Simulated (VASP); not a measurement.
Wanted: the native input for a VASP 6.6.1 run.

```yaml
Task: single point
Functional: PBE
Potentials_or_basis: VASP PAW PBE potentials, release 64 (Re)
Cutoff: 520 eV
k_mesh: 18 × 18 × 10
Occupations: gaussian, width 0.1 eV
Spin: no spin polarisation
Dipole_correction: no
Further_INCAR_settings: ALGO = Fast; EDIFF = 1e-06; NBANDS = 14
```

The structure of Re lies in POSCAR:

```
Re
1.0
    2.6889624784      0.0000000000      0.0000000000
   -1.3444812392      2.3287098162      0.0000000000
    0.0000000000      0.0000000000      4.3453060537
Re
2
Direct
    0.3333333333      0.6666666667      0.2500000000
    0.6666666667      0.3333333333      0.7500000000
```

These files were run (other wordings do the same):

INCAR

```
  PREC = Accurate
  ENCUT = 520
  EDIFF = 1E-6
  ISMEAR = 0
  SIGMA = 0.1
  LREAL = False
  LASPH = True
  NELM = 100
  ALGO = Fast
  ISIF = 2
  LWAVE = False
  LCHARG = False
  GGA = PE
  NBANDS = 14
```

KPOINTS

```
regular mesh
0
Gamma
  18 18 10
```

Potentials or basis: VASP PAW PBE potentials, release 64 (Re).

Command:

```sh
$ cat potpaw_PBE.64/Re/POTCAR > POTCAR
$ mpirun -np 1 vasp_std > vasp.out
```

It gave:

- Pressure: 42.6 GPa
- Band gap on the k mesh: zero (bands 7 and 8 overlap by 3.67 eV)

Caveat: the cell stands under pressure; spin-orbit coupling is left out, which moves the levels of the heavy elements.

It took 30 s on 1 thread of Intel(R) Xeon(R) 6975P-C (Granite Rapids), on a shared host, peak memory 0.19 GiB.
